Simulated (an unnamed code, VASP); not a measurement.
# Two plane-wave programs on CaMg4

```
Ca Mg
1.0
     4.80967    0.00000    0.00000
     0.00000    4.80967    0.00000
     0.00000    0.00000    4.80967
Ca Mg
1 4
Direct
  0.00000 0.00000 0.00000
  0.00000 0.50000 0.50000
  0.50000 0.00000 0.50000
  0.50000 0.50000 0.00000
  0.50000 0.50000 0.50000
```

Alike in both runs: task relaxation of cell and atoms; functional PBE; k mesh 4 × 4 × 4; occupations gaussian, width 0.1 eV; no spin polarisation.

```csv
,VASP,unnamed code
version,VASP 6.6.1,unnamed code
potentials or method,"VASP PAW PBE potentials, release 64 (Ca_sv, Mg_sv)","scalar-relativistic, plane waves, PAW"
plane-wave cutoff (eV),840,420
valence electrons in the cell,50,50
```

VASP gave:

| Property | Result |
| --- | --- |
| gap on the k mesh at the Fermi level, each at its own relaxed structure (eV) | none |
| relaxed volume (Å³/atom) | 30.00 |
| relaxed length of the cell vector where the two differ most in proportion (Å) | 5.313 |

Question: Estimate the unnamed code's values.

Answer: gap on the k mesh at the Fermi level, each at its own relaxed structure (eV): none; relaxed volume (Å³/atom): 30.10; relaxed length of the cell vector where the two differ most in proportion (Å): 5.319.

A gap of «none» marks a metal or a gap that the smearing closes.

Noted on VASP's run: the volume moved by over 15 %.

Run times:

- unnamed code: 10 s of wall time on 1 thread of an Intel Xeon Platinum 8259CL (Skylake/Cascade Lake), started by `dft run input.yaml --threads 1 --pin off --max-ram 2048MiB --backend cpu --events-out ev --progress --plain --runs-dir out`.

Each run was timed once on a host shared with other jobs, which can slow it. The unnamed code's time covers its whole relaxation, of 5 steps. The unnamed code was a development build.
